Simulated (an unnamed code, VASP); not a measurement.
# Two plane-wave programs on BeH4

The input INCAR:

```
SYSTEM = BeH4
ALGO = Normal
EDIFF = 1E-7
EDIFFG = -0.04
ENCUT = 1230
GGA = PE
GGA_COMPAT = .FALSE.
IBRION = 2
ISIF = 3
ISMEAR = 0
LASPH = .TRUE.
LCHARG = .FALSE.
LREAL = .FALSE.
LWAVE = .FALSE.
NELM = 120
NELMIN = 4
NSW = 90
PREC = Accurate
SIGMA = 0.1
```

File KPOINTS:

```
k-points
0
G
  6 6 6
  0 0 0
```

POSCAR

```
BeH4
1.0
   -2.2280251600      2.2280251600      2.2280251600
    2.2280251600     -2.2280251600      2.2280251600
    2.2280251600      2.2280251600     -2.2280251600
Be H
1 4
Direct
    0.0000000000      0.0000000000      0.0000000000
    0.4893361800      0.4893361800      0.4893361800
    0.0000000000      0.0000000000      0.5106638200
    0.0000000000      0.5106638200      0.0000000000
    0.5106638200      0.0000000000      0.0000000000
```

Input for the unnamed code:

```yaml
crystal:
  lattice:
    - [-2.22802516, 2.22802516, 2.22802516]
    - [2.22802516, -2.22802516, 2.22802516]
    - [2.22802516, 2.22802516, -2.22802516]
  atoms:
    - { symbol: Be, position: [0.0, 0.0, 0.0] }
    - { symbol: H, position: [0.48933618, 0.48933618, 0.48933618] }
    - { symbol: H, position: [0.0, 0.0, 0.51066382] }
    - { symbol: H, position: [0.0, 0.51066382, 0.0] }
    - { symbol: H, position: [0.51066382, 0.0, 0.0] }
basis:
  ecutwfc: 420
kpoints:
  mp_grid: { grid: [6, 6, 6] }
hamiltonian:
  xc: pbe
scf:
  occupations: { method: gaussian, width: 0.1 }
  lower_state_search: "off"
output:
  forces: true
  stress: true
  eigenvalues: true
relax:
  adjacent_minimum: "off"
  f_tol: 0.04
  max_steps: 70
  cell: { stress_tol: 0.4 }
```

Alike in both runs: task relaxation of cell and atoms; functional PBE; k mesh 6 × 6 × 6; occupations gaussian, width 0.1 eV; no spin polarisation.

```csv
,VASP,unnamed code
version,VASP 6.6.1,unnamed code
potentials or method,"VASP PAW PBE potentials, release 64 (Be, H_h), cutoff 1230 eV","scalar-relativistic, plane waves, PAW"
valence electrons in the cell,6,6
```

```tsv
	VASP	unnamed code	unnamed code less VASP
gap on the k mesh at the Fermi level, each at its own relaxed structure (eV)	none	none	-
relaxed volume (Å³/atom)	4.88	4.89	+0.014
relaxed length of the cell vector where the two differ most in proportion (Å)	3.165	3.168	+0.0031
```

A gap of «none» marks a metal or a gap that the smearing closes.

Noted on VASP's run: the volume moved by over 15 %.

Cost of the runs:

|  | unnamed code | VASP |
| --- | --- | --- |
| wall time | 4.3 s | not given |
| run on | 1 thread | 1 core |
| processor | Arm Neoverse V2 | AMD EPYC 9R45 (Zen 5) |
| launch command | `dft run input.yaml --threads 1 --pin off --max-ram 2048MiB --backend cpu --events-out ev --progress --plain --runs-dir out` | `mpirun -np 1 vasp_std > vasp.out` |

Each time is that of a single run on a host shared with other jobs, which can slow it. The unnamed code's time covers its whole relaxation, of 6 steps. The unnamed code was a development build. These times show the scale of the cost.
